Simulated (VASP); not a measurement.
# Lu (Fm-3m) in VASP: further runs

Lu is run at these levels: PBEsol; tasks: single point, relaxation of volume and atoms at fixed shape.

All numbers are computed with VASP 6.6.1; they aren't measurements. Logs are shortened: lines on timing, memory, paths and dates and some standing lists are left out, and cuts for length are marked.

## 1. The cell of the first run

The structure is cubic, space group Fm-3m (No. 225). The conventional cell has a = 4.772 Å, b = 4.772 Å, c = 4.772 Å, α = 90.00°, β = 90.00°, γ = 90.00°. Lu (site symmetry m-3m) has 12 Lu at 3.37 Å within 4.4 Å.

This isn't the form of Lu at room conditions, which is hcp.

## 2. Single point, PBEsol

INCAR reads:

```
SYSTEM = Lu
PREC = Accurate
ENCUT = 520
EDIFF = 1E-6
ISMEAR = 1
SIGMA = 0.1
LREAL = .FALSE.
LASPH = .TRUE.
NELM = 100
ALGO = Normal
ISIF = 2
LWAVE = .FALSE.
LCHARG = .FALSE.
GGA = PS
NBANDS = 58
```

KPOINTS reads:

```
Automatic mesh
0
G
  4 4 4
  0 0 0
```

POSCAR reads:

```
Lu
1.0
    4.7719658518      0.0000000000      0.0000000000
    0.0000000000      4.7719658518      0.0000000000
    0.0000000000      0.0000000000      4.7719658518
Lu
4
Direct
    0.0000000000      0.0000000000      0.0000000000
    0.0000000000      0.5000000000      0.5000000000
    0.5000000000      0.0000000000      0.5000000000
    0.5000000000      0.5000000000      0.0000000000
```

Potentials or basis: VASP PAW PBE potentials, release 64 (Lu).

Command:

```bash
cat potpaw_PBE.64/Lu/POTCAR > POTCAR
mpirun -np 1 vasp_std > vasp.out
```

OUTCAR:

```text
SYSTEM = Lu
   PREC = Accurate
   ENCUT = 520
   EDIFF = 1E-6
   ISMEAR = 1
   LREAL = .FALSE.
   LASPH = .TRUE.
   NELM = 100
   ISIF = 2
   GGA = PS

 ion  position               nearest neighbor table
   1  0.000  0.000  0.000-   2 3.37   3 3.37   4 3.37   2 3.37   3 3.37   2 3.37   4 3.37   2 3.37
                             3 3.37   4 3.37   3 3.37   4 3.37
   2  0.000  0.500  0.500-   1 3.37   3 3.37   4 3.37   1 3.37   4 3.37   1 3.37   3 3.37   1 3.37
                             3 3.37   4 3.37   4 3.37   3 3.37
   3  0.500  0.000  0.500-   1 3.37   2 3.37   4 3.37   1 3.37   4 3.37   2 3.37   4 3.37   4 3.37
                             1 3.37   2 3.37   1 3.37   2 3.37
   4  0.500  0.500  0.000-   1 3.37   2 3.37   3 3.37   2 3.37   3 3.37   1 3.37   3 3.37   3 3.37
                             1 3.37   2 3.37   2 3.37   1 3.37

  LATTYP: Found a simple cubic cell.
 ALAT       =     4.7719658518

  Lattice vectors:

 A1 = (   4.7719658518,   0.0000000000,   0.0000000000)
 A2 = (   0.0000000000,   4.7719658518,   0.0000000000)
 A3 = (   0.0000000000,   0.0000000000,   4.7719658518)

Analysis of symmetry for initial positions (statically):
=====================================================================
 Subroutine PRICEL returns following result:

  LATTYP: Found a face centered cubic cell.
 ALAT       =     4.7719658518

  Lattice vectors:

 A1 = (   2.3859829259,  -2.3859829259,   0.0000000000)
 A2 = (   2.3859829259,   0.0000000000,   2.3859829259)
 A3 = (   0.0000000000,  -2.3859829259,   2.3859829259)

   4 primitive cells build up your supercell.

 Routine SETGRP: Setting up the symmetry group for a
 simple cubic supercell.

 Subroutine GETGRP returns: Found 48 space group operations
 (whereof 48 operations were pure point group operations)
 out of a pool of 48 trial point group operations.

The static configuration has the point symmetry O_h .

Analysis of symmetry for dynamics (positions and initial velocities):
=====================================================================
 Subroutine PRICEL returns following result:

  LATTYP: Found a face centered cubic cell.
 ALAT       =     4.7719658518

  Lattice vectors:

 A1 = (   2.3859829259,  -2.3859829259,   0.0000000000)
 A2 = (   2.3859829259,   0.0000000000,   2.3859829259)
 A3 = (   0.0000000000,  -2.3859829259,   2.3859829259)

   4 primitive cells build up your supercell.

 Routine SETGRP: Setting up the symmetry group for a
 simple cubic supercell.

[... 87 lines left out ...]
   EDIFF  = 0.1E-05   stopping-criterion for ELM
   LREAL  =      F    real-space projection
   EDIFFG = 0.1E-04   stopping-criterion for IOM
   NSW    =      0    number of steps for IOM
   IBRION =     -1    ionic relax: 0-MD 1-quasi-New 2-CG
   NFREE  =      0    steps in history (QN), initial steepest desc. (CG)
   ISIF   =      2    stress and relaxation
   ISYM   =      2    0-nonsym 1-usesym 2-fastsym
   POTIM  = 0.5000    time-step for ionic-motion
   TEBEG  =    0.0;   TEEND  =   0.0 temperature during run
   PSTRESS=    0.0 pullay stress
   NELECT =     100.0000    total number of electrons
   NUPDOWN=      -1.0000    fix difference up-down
   EMIN   =  10.00;   EMAX   =-10.00  energy-range for DOS
   EFERMI =   0.00;   METHOD = LEGACY
   ISMEAR =     1;   SIGMA  =   0.10  broadening in eV -4-tet -1-fermi 0-gaus
   EFERMI_NEDOS =   21; number of points for ismear=-14 and -15
   IALGO  =     38    algorithm
   IMIX   =      4    mixing-type and parameters
     AMIX     =   0.40;   BMIX     =  1.00
     AMIX_MAG =   1.60;   BMIX_MAG =  1.00
  volume/ion in A,a.u.               =      27.17       183.33
  Fermi-wavevector in a.u.,A,eV,Ry     =   1.592371  3.009144 34.499536  2.535644
  Thomas-Fermi vector in A             =   2.690766
   LORBIT       =      0    0 simple, 1 ext, 2 COOP (PROOUT), +10 PAW based schemes
   GGA     = PS    functional components
   LHFCALC =     F    Hartree Fock is set to
   AEXX    =    0.0000 exact exchange contribution
   IVDW    =     0    specifies the selected vdW correction
   LEPSILON=     F    determine dielectric tensor
   LRPA    =     F    only Hartree local field effects (RPA)
 non-spin polarized calculation
 Methfessel and Paxton  Order N= 1 SIGMA  =   0.10
  energy-cutoff  :      520.00
  volume of cell :      108.67
 maximum number of plane-waves:      2968
 NGX is ok and might be reduce to    36

 number of electron     100.0000000 magnetization

 number of electron      99.9999961 magnetization

 Free energy of the ion-electron system (eV)
  ---------------------------------------------------
  ext. energy  EPLUGINS =         0.00000000
  ---------------------------------------------------
  free energy    TOTEN  =       -19.72823626 eV

  energy without entropy =      -19.73166167  energy(sigma->0) =      -19.72937806

 E-fermi :   2.2788     XC(G=0): -11.1172

 val. band max:        2.2190536685   @ k =   0.5000   0.2500   0.0000
 cond. band min:       2.6946207196   @ k =   0.5000   0.5000   0.2500
 fundamental gap:      0.4755670512
 Fermi energy:         2.2788104916

 k-point     1 :       0.0000    0.0000    0.0000
  band No.  band energies     occupation
      1     -53.6697      2.00000
      2     -53.6153      2.00000
      3     -53.6153      2.00000
      4     -53.6153      2.00000
      5     -24.6277      2.00000
      6     -24.6277      2.00000
[... 599 lines left out ...]
     57       4.4586      0.00000
     58       4.4586      0.00000

------------------------ aborting loop because EDIFF is reached ----------------------------------------

  FORCE on cell =-STRESS in cart. coord.  units (eV):
  Direction    XX          YY          ZZ          XY          YZ          ZX
  --------------------------------------------------------------------------------------
  -------------------------------------------------------------------------------------
  Total        0.0599598      0.0599598      0.0599598     -0.0000000      0.0000000     -0.0000000
  in kB        0.8840533      0.8840533      0.8840533     -0.0000000      0.0000000     -0.0000000
  external PRESSURE =       0.8840533 kB  Pullay stress =       0.0000000 kB

 VOLUME and BASIS-vectors are now :
 -----------------------------------------------------------------------------
  energy-cutoff  :      520.00
  volume of cell :      108.67
      direct lattice vectors                 reciprocal lattice vectors
     4.771965852  0.000000000  0.000000000     0.209557241  0.000000000  0.000000000
     0.000000000  4.771965852  0.000000000     0.000000000  0.209557241  0.000000000
     0.000000000  0.000000000  4.771965852     0.000000000  0.000000000  0.209557241

 POSITION                                       TOTAL-FORCE (eV/Angst)
 -----------------------------------------------------------------------------------
      0.00000      0.00000      0.00000        -0.000000      0.000000     -0.000000
      0.00000      2.38598      2.38598        -0.000000      0.000000      0.000000
      2.38598      0.00000      2.38598         0.000000     -0.000000      0.000000
      2.38598      2.38598      0.00000         0.000000      0.000000      0.000000
 -----------------------------------------------------------------------------------
    total drift:                                0.000000      0.000000      0.000000

  FREE ENERGIE OF THE ION-ELECTRON SYSTEM (eV)
  ---------------------------------------------------
  free  energy   TOTEN  =       -19.7282362589 eV

  energy  without entropy=      -19.7316616734  energy(sigma->0) =      -19.72937806
```

It took 38 s on 1 thread of AMD EPYC 9R45 (Zen 5), shared host; peak memory 0.19 GiB.

What came out:

* Free energy: -19.7282 eV
* Pressure: 0.1 GPa
* Band gap on the k mesh: zero (bands 50 and 51 overlap by 1.53 eV)

Caveat: the PAW data sets were made with another functional, which shifts forces and pressure a little; spin-orbit coupling is left out, which moves the levels of the heavy elements.

## 3. Relaxation of volume and atoms at fixed shape, PBEsol

This run uses another cell than the first one, of 29.41 Å³/atom.

INCAR reads:

```
ALGO = Normal
EDIFF = 1E-7
EDIFFG = -0.03
ENCUT = 600
GGA = PS
IBRION = 2
ISIF = 8
ISMEAR = 1
LASPH = T
LCHARG = F
LREAL = F
LWAVE = F
NELM = 60
NSW = 80
PREC = Accurate
SIGMA = 0.1
```

KPOINTS reads:

```
k-points
0
Gamma
  4 4 4
```

POSCAR reads:

```
Lu
1.0
    4.9000000000      0.0000000000      0.0000000000
    0.0000000000      4.9000000000      0.0000000000
    0.0000000000      0.0000000000      4.9000000000
Lu
4
Direct
    0.0000000000      0.0000000000      0.0000000000
    0.0000000000      0.5000000000      0.5000000000
    0.5000000000      0.0000000000      0.5000000000
    0.5000000000      0.5000000000      0.0000000000
```

Potentials or basis: VASP PAW PBE potentials, release 64 (Lu).

Command:

```bash
cat potpaw_PBE.64/Lu/POTCAR > POTCAR
mpirun -np 1 vasp_std > vasp.out
```

Run time: 2.9 min. Hardware: 1 thread of AMD EPYC 9R45 (Zen 5), shared host; peak memory 0.24 GiB.

The run converged. Its results:

| Quantity | Value |
| --- | --- |
| Free energy | -19.7319 eV |
| Relaxed volume | 27.24 Å³/atom |
| Relaxed cell | a = 4.776 Å, b = 4.776 Å, c = 4.776 Å, α = 90.00°, β = 90.00°, γ = 90.00° |
| Space group after relaxing (to 0.1 Å) | Fm-3m (No. 225) |
| Energy gained by relaxing | 24.9 meV/atom |
| Ionic steps | 3 |
| Pressure after relaxing | 0.0 GPa |
| Band gap on the k mesh | zero (bands 50 and 51 overlap by 1.52 eV) |

The path:
| step | energy change (eV) | largest force (eV/Å) | pressure (GPa) | volume (Å³) |
| --- | --- | --- | --- | --- |
| 1 | 0.0000 | 0.0000 | -3.51 | 117.65 |
| 2 | -0.0935 | 0.0000 | 0.94 | 107.01 |
| 3 | -0.0995 | 0.0000 | 0.02 | 108.96 |

Final structure:
```
Lu
1.0
     4.77625    0.00000    0.00000
     0.00000    4.77625    0.00000
     0.00000    0.00000    4.77625
Lu
4
Direct
  0.00000 0.00000 0.00000
  0.00000 0.50000 0.50000
  0.50000 0.00000 0.50000
  0.50000 0.50000 0.00000
```

Levels at points of the mesh, in eV from the Fermi level:
```
           k point  band 48  band 49  band 50  band 51  band 52  band 53
(0.00, 0.00, 0.00)    -2.08    -0.86    -0.86    -0.86     2.34     2.34
(0.50, 0.00, 0.00)    -0.76     0.43     0.43     0.43     0.43     0.44
(0.50, 0.50, 0.00)    -2.24     0.54     0.54     0.54     0.54     0.93
(0.50, 0.50, 0.50)    -2.60     0.66     0.66     0.66     0.66     2.18
```

Caveat: the PAW data sets were made with another functional, which shifts forces and pressure a little; spin-orbit coupling is left out, which moves the levels of the heavy elements.

The gap in the log of VASP goes by the Fermi energy; the results here count the filled bands.